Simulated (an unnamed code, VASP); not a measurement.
**Two plane-wave programs on Ca**

Contents of INCAR:

```
SYSTEM = Ca
PREC     = Accurate       ! precision mode
ENCUT    = 600            ! plane-wave cutoff, eV
EDIFF    = 1E-6           ! SCF threshold, eV
ISMEAR   = -1             ! smearing method
SIGMA    = 0.1            ! smearing width, eV
LREAL    = .FALSE.        ! projectors in reciprocal space
LASPH    = .TRUE.         ! aspherical terms in the spheres
NELM     = 100            ! most SCF steps
ALGO     = Normal         ! electronic algorithm
ISIF     = 3              ! what is computed and relaxed
LWAVE    = .FALSE.        ! write WAVECAR
LCHARG   = .FALSE.        ! write CHGCAR
GGA      = PE             ! functional
IBRION   = 2              ! ionic algorithm
NSW      = 60             ! ionic steps
EDIFFG   = -0.01          ! ionic threshold
```

The input KPOINTS:

```
regular mesh
0
G
  6 6 6
  0 0 0
```

File POSCAR:

```
Ca
1.0
    0.0000000000      2.4061280000      2.4061280000
    2.4061280000      0.0000000000      2.4061280000
    2.4061280000      2.4061280000      0.0000000000
Ca
1
Direct
    0.0000000000      0.0000000000      0.0000000000
```

Input for the unnamed code:

```yaml
crystal:
  lattice:
    - [0.0, 2.406128, 2.406128]
    - [2.406128, 0.0, 2.406128]
    - [2.406128, 2.406128, 0.0]
  atoms:
    - { symbol: Ca, position: [0.0, 0.0, 0.0] }
  symmetry: { tolerance: 0.0003 }
kpoints:
  mp_grid: { grid: [6, 6, 6], shift: [0, 0, 0] }
magnetization:
  spin_polarized: false
scf:
  occupations: { method: fermi_dirac }
hamiltonian:
  pseudopotentials: { kind: paw }
  xc: pbe
basis:
  ecutwfc: 420
  ecutrho_ratio: 4
output:
  forces: true
  stress: true
  eigenvalues: true
  write_density: true
  write_potential: true
  elf: true
  volumetric_format: npy
relax:
  max_steps: 40
  cell: {}
```

Alike in both runs: task relaxation of cell and atoms; functional PBE; k mesh 6 × 6 × 6; no spin polarisation.

```csv
,VASP,unnamed code
version,VASP 6.6.1,unnamed code
potentials or method,"VASP PAW PBE potentials, release 64 (Ca_sv), cutoff 600 eV",PAW plane waves
occupations,"fermi-dirac, width 0.1 eV",fermi-dirac
valence electrons in the cell,10,10
```

```csv
,VASP,unnamed code,unnamed code less VASP
"gap on the k mesh at the Fermi level, each at its own relaxed structure (eV)",none,none,-
relaxed volume (Å³/atom),42.21,42.10,-0.113
relaxed cell length with the largest relative difference (Å),3.908,3.905,-0.0035
```

A gap of «none» marks a metal or a gap that the smearing closes.

The k mesh is coarse, so the values compare programs but aren't converged. Noted on VASP's run: the volume moved by over 15 %.
